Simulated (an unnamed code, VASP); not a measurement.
**CaO in VASP and in the unnamed code**

The input INCAR:

```
PREC     = Accurate       # precision mode
ENCUT    = 600            # plane-wave cutoff, eV
EDIFF    = 1E-7           # SCF threshold, eV
ISMEAR   = 0              # smearing method
SIGMA    = 0.1            # smearing width, eV
LREAL    = F              # projectors in reciprocal space
LASPH    = T              # aspherical terms in the spheres
NELM     = 100            # most SCF steps
ALGO     = Normal         # electronic algorithm
ISIF     = 3              # what is computed and relaxed
LWAVE    = F              # write WAVECAR
LCHARG   = F              # write CHGCAR
GGA      = PE             # functional
IBRION   = 2              # ionic algorithm
NSW      = 80             # ionic steps
EDIFFG   = -0.025         # ionic threshold
```

File KPOINTS:

```
regular mesh
0
Gamma
  6 6 6
```

File POSCAR:

```
CaO
1.0
   -0.0298635839      2.4217900487      2.4455350668
    2.4037167181      2.4091289704     -0.0172025056
   -2.4599221041      4.8916658325     -2.4637572179
Ca O
2 2
Direct
    0.0190514560      0.0014559188      0.0048837953
    0.4742330546      0.4936826562      0.5066245208
    0.7457039452      0.7984130502      0.7572073658
    0.2610115441      0.2064483749      0.2312843181
```

Input for the unnamed code:

```yaml
crystal:
  lattice:
    - [-0.0298635839, 2.4217900487, 2.4455350668]
    - [2.4037167181, 2.4091289704, -0.0172025056]
    - [-2.4599221041, 4.8916658325, -2.4637572179]
  atoms:
    - { symbol: Ca, position: [0.019051456, 0.0014559188, 0.0048837953] }
    - { symbol: Ca, position: [0.4742330546, 0.4936826562, 0.5066245208] }
    - { symbol: O, position: [0.7457039452, 0.7984130502, 0.7572073658] }
    - { symbol: O, position: [0.2610115441, 0.2064483749, 0.2312843181] }
basis:
  ecutwfc: 420
kpoints:
  mp_grid: { grid: [6, 6, 6] }
hamiltonian:
  xc: pbe
scf:
  occupations: { method: gaussian, width: 0.1 }
  lower_state_search: "off"
output:
  forces: true
  stress: true
  eigenvalues: true
relax:
  adjacent_minimum: "off"
  f_tol: 0.025
  max_steps: 60
  cell: { stress_tol: 0.25 }
```

Change from the starting cell: cell x2, atoms moved at random (sigma 0.15 Å) and cell strained at random (1.5 %), then relaxed without symmetry.

Alike in both runs: task relaxation of cell and atoms; functional PBE; k mesh 6 × 6 × 6; occupations gaussian, width 0.1 eV; no spin polarisation.

|  | VASP | unnamed code |
| --- | --- | --- |
| version | VASP 6.6.1 | unnamed code |
| potentials or method | VASP PAW PBE potentials, release 64 (Ca_sv, O) | scalar-relativistic, plane waves, PAW |
| plane-wave cutoff (eV) | 600 | 420 |
| valence electrons in the cell | 32 | 32 |

The unnamed code gave:

```
gap on the k mesh at the Fermi level, each at its own relaxed structure (eV)  : 3.65
relaxed volume (Å³/atom)                                                      : 14.10
relaxed length of the cell vector where the two differ most in proportion (Å) : 3.416
```

Problem. Estimate VASP's values.

Solution. gap on the k mesh at the Fermi level, each at its own relaxed structure (eV): 3.64; relaxed volume (Å³/atom): 14.16; relaxed length of the cell vector where the two differ most in proportion (Å): 3.423.

How long it took:

- unnamed code: 42 s of wall time on 1 thread of an Intel Xeon at 2.7 GHz, started by `dft run input.yaml --threads 1 --pin off --max-ram 2560MiB --backend cpu --events-out ev --progress --plain --runs-dir out`.

Each time is that of a single run on a host shared with other jobs, which can slow it. The unnamed code's time covers its whole relaxation, of 4 steps. The unnamed code was a development build.
